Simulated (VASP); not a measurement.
Set up this calculation in VASP 6.6.1, as the native input.

| Item | Value |
| --- | --- |
| Task | relaxation of the atoms |
| Functional | PBE |
| Potentials or basis | VASP PAW PBE potentials, release 64 (B, N) |
| Cutoff | 520 eV |
| k mesh | 9 × 9 × 9 |
| Occupations | gaussian, width 0.02 eV |
| Spin | no spin polarisation |
| Dipole correction | no |
| Further INCAR settings | ALGO = Normal; EDIFF = 1e-07; IBRION = 2; EDIFFG = -0.002; NSW = 60 |

The structure of BN lies in POSCAR:

```
BN
1.0
    0.0210343300      1.8058964443      1.8058964443
    1.8058964443      0.0210343300      1.8058964443
    1.8058964443      1.8058964443      0.0210343300
B N
1 1
Direct
    0.0001275563      0.0001275563      0.0001275563
    0.2498724437      0.2498724437      0.2498724437
```

This cell differs from its parent crystal: strained cell.

These files were run (other wordings do the same):

INCAR

```
  PREC = Accurate
  ENCUT = 520
  EDIFF = 1E-7
  ISMEAR = 0
  SIGMA = 0.02
  LREAL = F
  LASPH = T
  NELM = 120
  ALGO = Normal
  ISIF = 2
  LWAVE = F
  LCHARG = F
  GGA = PE
  IBRION = 2
  NSW = 60
  EDIFFG = -0.002
  GGA_COMPAT = F
  NELMIN = 4
```

KPOINTS

```
Automatic mesh
0
Gamma
  9 9 9
```

Potentials or basis: VASP PAW PBE potentials, release 64 (B, N).

The run is started by

```bash
$ cat potpaw_PBE.64/B/POTCAR potpaw_PBE.64/N/POTCAR > POTCAR
$ mpirun -np 1 vasp_std > vasp.out
```

Results of the run:

The energy gained by relaxing is 0.0 meV/atom and the ionic steps are 3. The pressure after relaxing is 11.5 GPa. The band gap on the k mesh is 4.59 eV (least direct gap 8.50 eV).

Caveat: the cell differs from its parent crystal (strained cell).

Run time: 14 s on 1 thread of Intel Xeon 8481C, on a shared host, peak memory 0.12 GiB.
